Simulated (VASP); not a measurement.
Here is a VASP 6.6.1 calculation.

INCAR

```
SYSTEM = Al32O
PREC     = Accurate       ! precision mode
ENCUT    = 520            ! plane-wave cutoff, eV
EDIFF    = 1E-6           ! SCF threshold, eV
ISMEAR   = -1             ! smearing method
SIGMA    = 0.05           ! smearing width, eV
LREAL    = Auto         
LASPH    = .True.         ! aspherical terms in the spheres
NELM     = 60             ! most SCF steps
ALGO     = Normal         ! electronic algorithm
ISIF     = 2              ! what is computed and relaxed
LWAVE    = .False.        ! write WAVECAR
LCHARG   = .False.        ! write CHGCAR
NBANDS   = 73             ! bands
```

File KPOINTS:

```
regular mesh
0
Gamma
  3 3 3
  0 0 0
```

POSCAR

```
Al32O
1.0
    8.1000000000      0.0000000000      0.0000000000
    0.0000000000      8.1000000000      0.0000000000
    0.0000000000      0.0000000000      8.1000000000
Al O
32 1
Direct
    0.4992983951      0.0052464198     -0.0000060494
    0.7449801235      0.2508448148     -0.0000064198
    0.7608288889     -0.0106649383      0.2305118519
    0.0114313580     -0.0026811111     -0.0000061728
    0.2560358025      0.2500338272     -0.0000061728
    0.5001296296      0.4941154321     -0.0000059259
    0.7528972840      0.7387574074     -0.0000058025
    0.2515319753      0.0039587654      0.2546748148
    0.4993981481      0.2506779012      0.2707874074
    0.7462418519      0.4986688889      0.2546334568
    0.4975230864     -0.0394337037      0.4999939506
    0.7893811111      0.2526112346      0.4999937037
    0.7608288889     -0.0106656790      0.7694759259
   -0.0013720988      0.4996218519     -0.0000060494
    0.2505458025      0.7515830864     -0.0000061728
   -0.0000766667      0.2478308642      0.2377372840
    0.2509038272      0.4992637037      0.2472669136
    0.5023281481      0.7502651852      0.2376406173
   -0.0006791358     -0.0068832099      0.4999938272
    0.2267272840      0.2574435802      0.4999937037
    0.4926541975      0.5236329630      0.4999939506
    0.7571649383      0.7508792593      0.4999938272
    0.2515319753      0.0039587654      0.7453128395
    0.4993979012      0.2506782716      0.7292008642
    0.7462420988      0.4986693827      0.7453544444
    0.0047838272      0.7454206173      0.2466369136
    0.0034258025      0.5090281481      0.4999938272
    0.2410311111      0.7467808642      0.4999939506
   -0.0000764198      0.2478309877      0.7622502469
    0.2509039506      0.4992637037      0.7527207407
    0.5023283951      0.7502654321      0.7623472840
    0.0047838272      0.7454204938      0.7533509877
    0.5795183951      0.1705844444      0.4999956790
```

Potentials or basis: VASP PAW LDA potentials, release 64 (Al, O).

Run with:

```console
$ cat potpaw_LDA.64/Al/POTCAR potpaw_LDA.64/O/POTCAR > POTCAR
$ mpirun -np 1 vasp_std > vasp.out
```

(1) Predict the pressure.

(2) Estimate the largest force.

## Answers

(1) -2.0 GPa.

(2) 0.034 eV/Å.

Timing: the LDA single point behind this (33 atoms in its input) took 6 min of wall time on one MPI rank of Intel Xeon 6975P-C (Granite Rapids). The host was shared with other jobs.
